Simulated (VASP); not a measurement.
Runs of VASP 6.6.1 on Si2Mo. The structure is that of space group P6_222 (No. 180), or close to it. The cells are those of the table. 

```csv
task,level,cell,cutoff (eV),gap on the mesh (eV),pressure (GPa),relaxed volume (Å³/atom),largest force (eV/Å)
single point,RPBE+D4,"a = 4.539, b = 4.539, c = 6.524 Å, angles 90.0, 90.0, 120.0°, 9 atoms",520,0.27,(b),-,0.01
single point,BLYP,"a = 4.585, b = 4.585, c = 6.580 Å, angles 90.0, 90.0, 120.0°, 9 atoms",520,0.26,13.5,-,0.01
relaxation of cell and atoms,revPBE,"relaxed from a = 4.585, b = 4.585, c = 6.580 Å, angles 90.0, 90.0, 120.0°, 9 atoms",600,0.28,0.1,13.65,-
relaxation of cell and atoms,RPBE+D4,"relaxed from a = 4.585, b = 4.585, c = 6.580 Å, angles 90.0, 90.0, 120.0°, 9 atoms",600,0.27,0.1,(a),-
single point,revPBE,"a = 4.628, b = 4.628, c = 6.628 Å, angles 90.0, 90.0, 120.0°, 9 atoms",520,0.28,-0.1,-,0.01
```

Alike in all rows: potentials or basis VASP PAW PBE potentials, release 64 (Mo_sv, Si); no spin polarisation; k mesh 7 × 7 × 4; smearing fermi-dirac 0.05 eV.

Question: Fill in the values left out.

Answer: (a) 12.91; (b) -0.2.

Caveats: the PAW data sets were made with another functional, which shifts forces and pressure a little; the dispersion term is far too large for a dense solid, which distorts pressure and volume (at least some runs); the cell stands under pressure (at least some runs).

A k mesh can miss the band edges, and the runs leave out spin-orbit coupling on Mo.

Wall-clock times with 9 atoms in the input: RPBE+D4 single point, 51 s; revPBE single point, 2.2 min; BLYP single point, 2.4 min; RPBE+D4 cell relaxation, 3.6 min; revPBE cell relaxation, 5.7 min. They ran on one MPI rank of AMD EPYC 9755 or Intel Xeon 6975P-C (Granite Rapids). Launch command: `mpirun -np 1 vasp_std > vasp.out`. Each time covers all that its run computed. The hosts were shared with other jobs.
